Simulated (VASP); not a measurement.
# W3N4 (Pm-3m) in VASP: further runs, part 2 of 2

VASP 6.6.1. Earlier steps stand in the parts before.

## Step 4: Single point, PBE

This run uses another cell than the first one, of 10.74 Å³/atom.

INCAR

```
SYSTEM = W3N4
PREC = Accurate
ENCUT = 520
EDIFF = 1E-6
ISMEAR = 0
SIGMA = 0.1
LREAL = .FALSE.
LASPH = .TRUE.
NELM = 100
ALGO = Normal
ISIF = 2
LWAVE = .FALSE.
LCHARG = .FALSE.
GGA = PE
NBANDS = 40
```

KPOINTS

```
Automatic mesh
0
G
  4 4 4
  0 0 0
```

POSCAR

```
W3N4
1.0
    4.2204907000      0.0000000000      0.0000000000
    0.0000000000      4.2204907000      0.0000000000
    0.0000000000      0.0000000000      4.2204907000
W N
3 4
Direct
    0.5000000000      0.5000000000      0.0000000000
    0.0000000000      0.5000000000      0.5000000000
    0.5000000000      0.0000000000      0.5000000000
    0.5000000000      0.5000000000      0.5000000000
    0.5000000000      0.0000000000      0.0000000000
    0.0000000000      0.5000000000      0.0000000000
    0.0000000000      0.0000000000      0.5000000000
```

Potentials or basis: VASP PAW PBE potentials, release 64 (W_sv, N).

Started as:

```
$ cat potpaw_PBE.64/W_sv/POTCAR potpaw_PBE.64/N/POTCAR > POTCAR
$ mpirun -np 1 vasp_std > vasp.out
```

OUTCAR:

```text
SYSTEM = W3N4
   PREC = Accurate
   ENCUT = 520
   EDIFF = 1E-6
   ISMEAR = 0
   LREAL = .FALSE.
   LASPH = .TRUE.
   NELM = 100
   ISIF = 2
   GGA = PE

 ion  position               nearest neighbor table
   1  0.500  0.500  0.000-   4 2.11   5 2.11   6 2.11   4 2.11   5 2.11   6 2.11   3 2.98   3 2.98
                             3 2.98   2 2.98   3 2.98   2 2.98   2 2.98   2 2.98
   2  0.000  0.500  0.500-   4 2.11   6 2.11   7 2.11   6 2.11   7 2.11   4 2.11   3 2.98   3 2.98
                             1 2.98   1 2.98   3 2.98   1 2.98   1 2.98   3 2.98
[... 629 lines left out ...]
  Total        0.6146824      0.6146824      0.6146824      0.0000000      0.0000000     -0.0000000
  in kB       13.1000376     13.1000376     13.1000376      0.0000000      0.0000000     -0.0000000
  external PRESSURE =      13.1000376 kB  Pullay stress =       0.0000000 kB

 VOLUME and BASIS-vectors are now :
 -----------------------------------------------------------------------------
  energy-cutoff  :      520.00
  volume of cell :       75.18
      direct lattice vectors                 reciprocal lattice vectors
     4.220490700  0.000000000  0.000000000     0.236939273  0.000000000  0.000000000
     0.000000000  4.220490700  0.000000000     0.000000000  0.236939273  0.000000000
     0.000000000  0.000000000  4.220490700     0.000000000  0.000000000  0.236939273

 POSITION                                       TOTAL-FORCE (eV/Angst)
 -----------------------------------------------------------------------------------
      2.11025      2.11025      0.00000         0.000000      0.000000      0.000000
      0.00000      2.11025      2.11025         0.000000      0.000000      0.000000
      2.11025      0.00000      2.11025         0.000000      0.000000      0.000000
      2.11025      2.11025      2.11025         0.000000      0.000000      0.000000
      2.11025      0.00000      0.00000         0.000000      0.000000      0.000000
      0.00000      2.11025      0.00000         0.000000      0.000000      0.000000
      0.00000      0.00000      2.11025         0.000000      0.000000      0.000000
 -----------------------------------------------------------------------------------
    total drift:                                0.000000     -0.000000     -0.000000

  FREE ENERGIE OF THE ION-ELECTRON SYSTEM (eV)
  ---------------------------------------------------
  free  energy   TOTEN  =       -72.2248654202 eV

  energy  without entropy=      -72.1908561742  energy(sigma->0) =      -72.20786080
```

Run time: 15 s. Hardware: 1 thread of Intel Xeon 6975P-C (Granite Rapids), shared host; peak memory 0.17 GiB.

Results:

```yaml
Free_energy: -72.2249 eV
Pressure: 1.3 GPa
Band_gap_on_the_k_mesh: zero (bands 31 and 32 overlap by 2.26 eV)
```

Caveat: the k points lie up to 0.37 Å⁻¹ apart, too coarse for converged energies and pressures of a metal; spin-orbit coupling is left out, which moves the levels of the heavy elements.

## Step 5: Relaxation of cell and atoms, PBE

This run uses another cell than the first one, of 10.01 Å³/atom.

INCAR

```
SYSTEM = W3N4
PREC     = Accurate       ! precision mode
ENCUT    = 600            ! plane-wave cutoff, eV
EDIFF    = 1E-6           ! SCF threshold, eV
ISMEAR   = 0              ! smearing method
SIGMA    = 0.1            ! smearing width, eV
LREAL    = .FALSE.        ! projectors in reciprocal space
LASPH    = .TRUE.         ! aspherical terms in the spheres
NELM     = 100            ! most SCF steps
ALGO     = Normal         ! electronic algorithm
ISIF     = 3              ! what is computed and relaxed
LWAVE    = .FALSE.        ! write WAVECAR
LCHARG   = .FALSE.        ! write CHGCAR
GGA      = PE             ! functional
IBRION   = 2              ! ionic algorithm
NSW      = 60             ! ionic steps
EDIFFG   = -0.04          ! ionic threshold
```

KPOINTS is that of step 4.

POSCAR: that of step 4 with these lines changed.

```diff
@@ -2,5 +2,5 @@
 1.0
-    4.2204907000      0.0000000000      0.0000000000
-    0.0000000000      4.2204907000      0.0000000000
-    0.0000000000      0.0000000000      4.2204907000
+    4.1220000000      0.0000000000      0.0000000000
+    0.0000000000      4.1220000000      0.0000000000
+    0.0000000000      0.0000000000      4.1220000000
 W N
```

Potentials or basis: VASP PAW PBE potentials, release 64 (W_sv, N).

Started as:

```
$ cat potpaw_PBE.64/W_sv/POTCAR potpaw_PBE.64/N/POTCAR > POTCAR
$ mpirun -np 1 vasp_std > vasp.out
```

OUTCAR:

```text
SYSTEM = W3N4
   PREC = Accurate
   ENCUT = 600
   EDIFF = 1E-6
   ISMEAR = 0
   LREAL = .FALSE.
   LASPH = .TRUE.
   NELM = 100
   ISIF = 3
   GGA = PE
   IBRION = 2
   NSW = 60
   EDIFFG = -0.04

 ion  position               nearest neighbor table
   1  0.500  0.500  0.000-   4 2.06   5 2.06   6 2.06   4 2.06   5 2.06   6 2.06   3 2.91   3 2.91
                             3 2.91   2 2.91   3 2.91   2 2.91   2 2.91   2 2.91
   2  0.000  0.500  0.500-   4 2.06   6 2.06   7 2.06   6 2.06   7 2.06   4 2.06   3 2.91   3 2.91
                             1 2.91   1 2.91   3 2.91   1 2.91   1 2.91   3 2.91
   3  0.500  0.000  0.500-   4 2.06   5 2.06   7 2.06   5 2.06   4 2.06   7 2.06   2 2.91   1 2.91
                             2 2.91   1 2.91   1 2.91   2 2.91   1 2.91   2 2.91
   4  0.500  0.500  0.500-   1 2.06   2 2.06   3 2.06   1 2.06   3 2.06   2 2.06
   5  0.500  0.000  0.000-   1 2.06   3 2.06   3 2.06   1 2.06
   6  0.000  0.500  0.000-   1 2.06   2 2.06   2 2.06   1 2.06
   7  0.000  0.000  0.500-   2 2.06   3 2.06   2 2.06   3 2.06

  LATTYP: Found a simple cubic cell.
 ALAT       =     4.1220000000

  Lattice vectors:

 A1 = (   4.1220000000,   0.0000000000,   0.0000000000)
 A2 = (   0.0000000000,   4.1220000000,   0.0000000000)
 A3 = (   0.0000000000,   0.0000000000,   4.1220000000)

Analysis of symmetry for initial positions (statically):
=====================================================================
 Subroutine PRICEL returns:
 Original cell was already a primitive cell.

 Routine SETGRP: Setting up the symmetry group for a
 simple cubic supercell.

 Subroutine GETGRP returns: Found 48 space group operations
 (whereof 48 operations were pure point group operations)
 out of a pool of 48 trial point group operations.

The static configuration has the point symmetry O_h .

Analysis of symmetry for dynamics (positions and initial velocities):
=====================================================================
 Subroutine PRICEL returns:
 Original cell was already a primitive cell.

 Routine SETGRP: Setting up the symmetry group for a
 simple cubic supercell.

 Subroutine GETGRP returns: Found 48 space group operations
 (whereof 48 operations were pure point group operations)
 out of a pool of 48 trial point group operations.

The dynamic configuration has the point symmetry O_h .

 Subroutine INISYM returns: Found 48 space group operations
 (whereof 48 operations are pure point group operations),
 and found     1 'primitive' translations

----------------------------------------------------------------------------------------

                                     Primitive cell

  volume of cell :      70.0364

  direct lattice vectors                    reciprocal lattice vectors
     4.122000000  0.000000000  0.000000000     0.242600679  0.000000000  0.000000000
     0.000000000  4.122000000  0.000000000     0.000000000  0.242600679  0.000000000
     0.000000000  0.000000000  4.122000000     0.000000000  0.000000000  0.242600679

  length of vectors
     4.122000000  4.122000000  4.122000000     0.242600679  0.242600679  0.242600679

  position of ions in fractional coordinates (direct lattice)
     0.500000000  0.500000000  0.000000000
     0.000000000  0.500000000  0.500000000
     0.500000000  0.000000000  0.500000000
     0.500000000  0.500000000  0.500000000
     0.500000000  0.000000000  0.000000000
     0.000000000  0.500000000  0.000000000
     0.000000000  0.000000000  0.500000000

  ion indices of the primitive-cell ions
[... 46 lines left out ...]
  0.500000  0.500000  0.500000      1.000000
   k-points           NKPTS =     10   k-points in BZ     NKDIM =     10   number of bands    NBANDS=     37
   number of dos      NEDOS =    301   number of ions     NIONS =      7
   total plane-waves  NPLWV =  46656
   dimension x,y,z NGX =    36 NGY =   36 NGZ =   36
   dimension x,y,z NGXF=    72 NGYF=   72 NGZF=   72
   ions per type =               3   4
   NGX,Y,Z   is equivalent  to a cutoff of  14.52, 14.52, 14.52 a.u.
   NGXF,Y,Z  is equivalent  to a cutoff of  29.04, 29.04, 29.04 a.u.
 SYSTEM =  W3N4
   PREC   = accura    normal or accurate (medium, high low for compatibility)
   ISTART =      0    job   : 0-new  1-cont  2-samecut
   ICHARG =      2    charge: 1-file 2-atom 10-const
   ISPIN  =      1    spin polarized calculation?
   LNONCOLLINEAR =      F non collinear calculations
   LSORBIT =      F    spin-orbit coupling
   LASPH  =      T    aspherical Exc in radial PAW
   ENCUT  =  600.0 eV  44.10 Ry    6.64 a.u.   8.23  8.23  8.23*2*pi/ulx,y,z
   NELM   =    100;   NELMIN=  2; NELMDL= -5     # of ELM steps
   EDIFF  = 0.1E-05   stopping-criterion for ELM
   LREAL  =      F    real-space projection
   EDIFFG = -.4E-01   stopping-criterion for IOM
   NSW    =     60    number of steps for IOM
   IBRION =      2    ionic relax: 0-MD 1-quasi-New 2-CG
   NFREE  =      1    steps in history (QN), initial steepest desc. (CG)
   ISIF   =      3    stress and relaxation
   ISYM   =      2    0-nonsym 1-usesym 2-fastsym
   POTIM  = 0.5000    time-step for ionic-motion
   TEBEG  =    0.0;   TEEND  =   0.0 temperature during run
   PSTRESS=    0.0 pullay stress
   NELECT =      62.0000    total number of electrons
   NUPDOWN=      -1.0000    fix difference up-down
   EMIN   =  10.00;   EMAX   =-10.00  energy-range for DOS
   EFERMI =   0.00;   METHOD = LEGACY
   ISMEAR =     0;   SIGMA  =   0.10  broadening in eV -4-tet -1-fermi 0-gaus
   EFERMI_NEDOS =   21; number of points for ismear=-14 and -15
   IALGO  =     38    algorithm
   IMIX   =      4    mixing-type and parameters
     AMIX     =   0.40;   BMIX     =  1.00
     AMIX_MAG =   1.60;   BMIX_MAG =  1.00
  volume/ion in A,a.u.               =      10.01        67.52
  Fermi-wavevector in a.u.,A,eV,Ry     =   1.571921  2.970500 33.619124  2.470936
  Thomas-Fermi vector in A             =   2.673433
   LORBIT       =      0    0 simple, 1 ext, 2 COOP (PROOUT), +10 PAW based schemes
   GGA     = PE    functional components
   LHFCALC =     F    Hartree Fock is set to
   AEXX    =    0.0000 exact exchange contribution
   IVDW    =     0    specifies the selected vdW correction
   LEPSILON=     F    determine dielectric tensor
   LRPA    =     F    only Hartree local field effects (RPA)
 conjugate gradient relaxation of ions
 non-spin polarized calculation
 Gauss-broadening in eV      SIGMA  =   0.10
  energy-cutoff  :      600.00
  volume of cell :       70.04
 maximum number of plane-waves:      2360
 NGX is ok and might be reduce to    36
   NGX = 17   NGY = 17   NGZ = 17

--------------------------------------- Ionic step        1  -------------------------------------------

 number of electron      62.0000002 magnetization

 Free energy of the ion-electron system (eV)
  ---------------------------------------------------
  ext. energy  EPLUGINS =         0.00000000
  ---------------------------------------------------
  free energy    TOTEN  =       -71.74673321 eV

  energy without entropy =      -71.71828736  energy(sigma->0) =      -71.73251028

------------------------ aborting loop because EDIFF is reached ----------------------------------------

  FORCE on cell =-STRESS in cart. coord.  units (eV):
  Direction    XX          YY          ZZ          XY          YZ          ZX
  --------------------------------------------------------------------------------------
  -------------------------------------------------------------------------------------
  Total       13.2505913     13.2505913     13.2505913     -0.0000000      0.0000000     -0.0000000
  in kB      303.1250851    303.1250851    303.1250851     -0.0000000      0.0000000     -0.0000000
  external PRESSURE =     303.1250851 kB  Pullay stress =       0.0000000 kB
[... 28 lines left out ...]
--------------------------------------- Ionic step        2  -------------------------------------------

 number of electron      61.9999998 magnetization

 E-fermi :   8.0185     XC(G=0): -11.9364

 val. band max:        8.0168901067   @ k =   0.5000   0.2500   0.2500
 cond. band min:       8.0258456077   @ k =   0.5000   0.5000   0.2500
 fundamental gap:      0.0089555010
 Fermi energy:         8.0184749738

 k-point     1 :       0.0000    0.0000    0.0000
  band No.  band energies     occupation
      1     -67.9306      2.00000
      2     -67.9066      2.00000
      3     -67.9066      2.00000
      4     -32.2350      2.00000
      5     -32.2350      2.00000
      6     -32.2350      2.00000
[... 470 lines left out ...]
--------------------------------------- Ionic step        4  -------------------------------------------

 number of electron      62.0000013 magnetization

 Free energy of the ion-electron system (eV)
  ---------------------------------------------------
  ext. energy  EPLUGINS =         0.00000000
  ---------------------------------------------------
  free energy    TOTEN  =       -72.22479527 eV

  energy without entropy =      -72.19047838  energy(sigma->0) =      -72.20763682

 E-fermi :  10.7155     XC(G=0): -12.9512

 val. band max:       10.6981713442   @ k =   0.5000   0.2500   0.2500
 cond. band min:      10.7497145215   @ k =   0.5000   0.5000   0.2500
 fundamental gap:      0.0515431773
 Fermi energy:        10.7154940721

 k-point     1 :       0.0000    0.0000    0.0000
  band No.  band energies     occupation
      1     -65.2536      2.00000
      2     -65.1918      2.00000
      3     -65.1918      2.00000
      4     -29.8363      2.00000
      5     -29.8363      2.00000
      6     -29.8363      2.00000
[... 423 lines left out ...]
  FREE ENERGIE OF THE ION-ELECTRON SYSTEM (eV)
  ---------------------------------------------------
  free  energy   TOTEN  =       -72.2247952664 eV

  energy  without entropy=      -72.1904783835  energy(sigma->0) =      -72.20763682

 reached required accuracy - stopping structural energy minimisation
```

Run time: 53 s. Hardware: 1 thread of Intel Xeon 6975P-C (Granite Rapids), shared host; peak memory 0.22 GiB.

Results:

```
Free energy                           : -72.2248 eV
Relaxed volume                        : 10.79 Å³/atom
Relaxed cell                          : a = 4.226 Å, b = 4.226 Å, c = 4.226 Å, α = 90.00°, β = 90.00°, γ = 90.00°
Space group after relaxing (to 0.1 Å) : Pm-3m (No. 221)
Energy gained by relaxing             : 68.3 meV/atom
Ionic steps                           : 4
Pressure after relaxing               : -0.2 GPa
Band gap on the k mesh                : zero (bands 31 and 32 overlap by 2.24 eV)
```

The path:
```tsv
step	energy change (eV)	largest force (eV/Å)	pressure (GPa)	volume (Å³)
1	0.0000	0.0000	30.31	70.04
2	1.9618	0.0000	-42.16	91.03
3	-0.4757	0.0000	-1.79	75.86
4	-0.4781	0.0000	-0.23	75.50
```

Final structure:
```xyz
7
Lattice="4.2265 0.0000 0.0000 0.0000 4.2265 0.0000 0.0000 0.0000 4.2265" Properties=species:S:1:pos:R:3 pbc="T T T"
W     2.1132    2.1132    0.0000
W     0.0000    2.1132    2.1132
W     2.1132    0.0000    2.1132
N     2.1132    2.1132    2.1132
N     2.1132    0.0000    0.0000
N     0.0000    2.1132    0.0000
N     0.0000    0.0000    2.1132
```

Caveat: the k points lie up to 0.37 Å⁻¹ apart in the final cell, too coarse for converged energies and pressures of a metal; spin-orbit coupling is left out, which moves the levels of the heavy elements.

## Step 6: The runs side by side

| task | cell | k mesh | cutoff (eV) | gap on the mesh (eV) | pressure (GPa) |
| --- | --- | --- | --- | --- | --- |
| single point | a = 4.215 Å, 7 atoms | 10 × 10 × 10 | 520 | none | 1.3 |
| relaxation of cell and atoms | relaxed from a = 4.220 Å, 7 atoms | 10 × 10 × 10 | 600 | none | -0.1 |
| single point | a = 4.220 Å, 7 atoms | 4 × 4 × 4 | 520 | none | 1.3 |
| relaxation of cell and atoms | relaxed from a = 4.122 Å, 7 atoms | 4 × 4 × 4 | 600 | none | -0.2 |

Alike in all rows: level PBE; potentials or basis VASP PAW PBE potentials, release 64 (W_sv, N); no spin polarisation; smearing gaussian 0.1 eV.

Caveats: some runs use coarse meshes; spin-orbit coupling is left out, which moves the levels of the heavy elements; the relaxation stopped at its first step, so nothing moved (at least some runs).

Absolute energies hang on the potentials; compare differences alone.
